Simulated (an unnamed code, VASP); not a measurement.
# CaSe: VASP beside the unnamed code

Contents of INCAR:

```
SYSTEM = CaSe
  PREC = Accurate
  ENCUT = 520
  EDIFF = 1E-6
  ISMEAR = 0
  SIGMA = 0.02
  LREAL = .False.
  LASPH = .True.
  NELM = 80
  ALGO = Normal
  ISIF = 2
  LWAVE = .False.
  LCHARG = .False.
  GGA = PE
  NBANDS = 15
```

The input KPOINTS:

```
regular mesh
0
Gamma
  6 6 6
  0 0 0
```

POSCAR

```
CaSe
1.0
    0.0000000000      3.2989770000      3.2989770000
    3.2989770000      0.0000000000      3.2989770000
    3.2989770000      3.2989770000      0.0000000000
Ca Se
1 1
Direct
    0.0000000000      0.0000000000      0.0000000000
    0.7500000000      0.7500000000      0.7500000000
```

Input for the unnamed code:

```yaml
crystal:
  lattice:
    - [0.0, 3.298977, 3.298977]
    - [3.298977, 0.0, 3.298977]
    - [3.298977, 3.298977, 0.0]
  atoms:
    - { symbol: Ca, position: [0.0, 0.0, 0.0] }
    - { symbol: Se, position: [0.75, 0.75, 0.75] }
basis:
  ecutwfc: 420
kpoints:
  mp_grid: { grid: [6, 6, 6] }
hamiltonian:
  xc: pbe
scf:
  occupations: { method: gaussian, width: 0.02 }
output:
  forces: true
  stress: true
  eigenvalues: true
  write_density: true
  write_potential: true
  elf: true
  volumetric_format: npy
```

Alike in both runs: task single point; functional PBE; k mesh 6 × 6 × 6; occupations gaussian, width 0.02 eV; no spin polarisation.

|  | VASP | unnamed code |
| --- | --- | --- |
| version | VASP 6.6.1 | unnamed code |
| potentials or method | VASP PAW PBE potentials, release 64 (Ca_sv, Se), cutoff 520 eV | scalar-relativistic, plane waves, PAW |
| valence electrons in the cell | 16 | 26 |

```tsv
	VASP	unnamed code	unnamed code less VASP
gap on the k mesh at the Fermi level (eV)	3.15	3.15	+0.001
least direct gap on the mesh (eV)	3.24	3.24	0.000
pressure (GPa)	0.0	-0.1	-0.10
```

The functional is the same, so the differences come from potentials, cutoffs and numerics. VASP's potentials hold 16 valence electrons a cell and the unnamed code's 26, so a difference there can come from the potentials and not from the codes.

Run times:

|  | VASP | unnamed code |
| --- | --- | --- |
| wall time | not given | 5 s |
| run on | 1 core | 1 thread |
| processor | Intel Xeon Platinum 8375C (Ice Lake) | not recorded |
| launch command | `mpirun -np 1 vasp_std > vasp.out` | `dft run input.yaml --threads 1 --pin off --max-ram 1331MiB --backend cpu --events-out ev --progress --plain --runs-dir out` |

Each run was timed once on a shared host, so it is rough. A time includes anything else that the run computed. The unnamed code was a development build.
